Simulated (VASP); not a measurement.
A run of VASP 6.6.1:

Contents of INCAR:

```
SYSTEM = TiH
PREC     = Accurate       ! precision mode
ENCUT    = 520            ! plane-wave cutoff, eV
EDIFF    = 1E-6           ! SCF threshold, eV
ISMEAR   = 0              ! smearing method
SIGMA    = 0.15           ! smearing width, eV
LREAL    = .FALSE.        ! projectors in reciprocal space
LASPH    = .TRUE.         ! aspherical terms in the spheres
NELM     = 100            ! most SCF steps
ALGO     = Normal         ! electronic algorithm
ISIF     = 2              ! what is computed and relaxed
LWAVE    = .FALSE.        ! write WAVECAR
LCHARG   = .FALSE.        ! write CHGCAR
NBANDS   = 14             ! bands
```

File KPOINTS:

```
regular mesh
0
G
  18 18 18
  0 0 0
```

The input POSCAR:

```
TiH
1.0
    0.0000000000      2.0516219871      2.0516219871
    2.1952355262      0.0000000000      2.0516219871
    2.1952355262      2.0516219871      0.0000000000
Ti H
1 1
Direct
   -0.0009545747      0.0009545747      0.0009545747
    0.5453299880      0.4546700120      0.4546700120
```

Potentials or basis: VASP PAW LDA potentials, release 64 (Ti_sv, H).

Command:

```bash
$ cat potpaw_LDA.64/Ti_sv/POTCAR potpaw_LDA.64/H/POTCAR > POTCAR
$ mpirun -np 1 vasp_std > vasp.out
```

Hardware: 1 thread of Intel Xeon 8259CL, with other jobs on the host.

Q: Estimate the wall time of this run.

A: It took 2 min on 1 thread of Intel Xeon 8259CL (shared host), peak memory 0.23 GiB. Counts: scf iterations 13, k points 480.
